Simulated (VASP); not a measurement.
Here is a VASP 6.6.1 calculation.

The input INCAR:

```
PREC = Accurate
ENCUT = 500
EDIFF = 1E-6
ISMEAR = 1
SIGMA = 0.15
LREAL = False
LASPH = True
NELM = 120
ALGO = Normal
ISIF = 2
LWAVE = False
LCHARG = True
GGA = PS
LELF = True
LVHAR = True
NBANDS = 10
GGA_COMPAT = False
```

The input KPOINTS:

```
regular mesh
0
Gamma
  7 7 4
```

The input POSCAR:

```
Al
1.0
    4.1600000000      0.0000000000      0.0000000000
   -2.0800000000      3.6026660000      0.0000000000
    0.0000000000      0.0000000000      6.6150000000
Al
2
Direct
    0.3333333333      0.6666666667      0.6415000000
    0.6666666667      0.3333333333      0.3585000000
```

Potentials or basis: VASP PAW PBE potentials, release 64 (Al).

Command:

```sh
$ cat potpaw_PBE.64/Al/POTCAR > POTCAR
$ mpirun -np 1 vasp_std > vasp.out
```

**Question.** Estimate the pressure.

**Answer.** -4.9 GPa.

**Question.** Estimate the band gap on the k mesh.

**Answer.** Zero (bands 3 and 4 overlap by 1.98 eV).

**Question.** What does it give for the largest force?

**Answer.** 0.760 eV/Å.

Stress tensor (GPa, compression positive):
```
-5.52  0.00  0.00
 0.00 -5.52  0.00
 0.00  0.00 -3.51
```

Caveat: the cell stands under tension; the PAW data sets were made with another functional, which shifts forces and pressure a little.

The PBEsol single point behind this (2 atoms in its input) took 18 s of wall time on one MPI rank of Intel Xeon 8481C. The host was shared with other jobs.
